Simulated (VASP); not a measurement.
The system is TiSe2.

```xyz
3
Lattice="3.5330 0.0000 0.0000 -1.7665 3.0597 0.0000 0.0000 0.0000 5.9950" Properties=species:S:1:pos:R:3 pbc="T T T"
Ti    0.0000    0.0000    0.0000
Se    0.0000    2.0398    1.4988
Se    1.7665    1.0199    4.4962
```

- Program: VASP 6.6.1
- Task: relaxation of cell and atoms
- Functional: PBE
- Dispersion: D3(BJ)
- Potentials or basis: VASP PAW PBE potentials, release 64 (Ti_sv, Se)
- Cutoff: 500 eV
- k mesh: 15 × 15 × 8
- Occupations: gaussian, width 0.1 eV
- Spin: no spin polarisation

At the start: pressure 0.3 GPa; volume 21.60 Å³/atom.

Task: How do energy, volume and symmetry change on relaxing?

Result: Over 15 steps the energy falls by 13.5 meV/atom and the volume is 20.55 Å³/atom (-4.8 %); space group P-3m1 (No. 164, to 0.1 Å) before and after.

The path:
| step | energy change (eV) | largest force (eV/Å) | pressure (GPa) | volume (Å³) |
| --- | --- | --- | --- | --- |
| 1 | 0.0000 | 0.4953 | 0.32 | 64.80 |
| 2 | -0.0178 | 0.0890 | -1.47 | 65.21 |
| 3 | -0.0179 | 0.0547 | -1.61 | 65.24 |
| 4 | -0.0301 | 0.0758 | -0.35 | 63.55 |
| 5 | -0.0305 | 0.0796 | -0.08 | 63.20 |
| 6 | -0.0331 | 0.0891 | 0.01 | 62.93 |
| 7 | -0.0384 | 0.1136 | 0.35 | 62.11 |
| 8 | -0.0321 | 0.1416 | 1.26 | 60.45 |
| 9 | -0.0390 | 0.1335 | 0.58 | 61.70 |
| 10 | -0.0403 | 0.0294 | -0.04 | 61.85 |
| 11 | -0.0403 | 0.0205 | -0.09 | 61.87 |
| 12 | -0.0404 | 0.0141 | -0.08 | 61.82 |
| 13 | -0.0405 | 0.0025 | -0.03 | 61.68 |
| 14 | -0.0405 | 0.0021 | -0.03 | 61.69 |
| 15 | -0.0405 | 0.0033 | 0.01 | 61.66 |

Final structure:
```yaml
crystal:
  lattice:
    - [3.48185, 0.00000, 0.00000]
    - [-1.74092, 3.01537, 0.00000]
    - [0.00000, 0.00000, 5.87317]
  atoms:
    - { symbol: Ti, position: [0.00000, 0.00000, 0.00000] }
    - { symbol: Se, position: [0.33333, 0.66667, 0.26475] }
    - { symbol: Se, position: [0.66667, 0.33333, 0.73525] }
```

The PBE+D3(BJ) cell relaxation behind this (3 atoms in its input) took 55 min (wall time) on one MPI rank of virtual AMD Turin. Launch command: `mpirun -np 1 vasp_std > vasp.out`. The host was shared with other jobs.
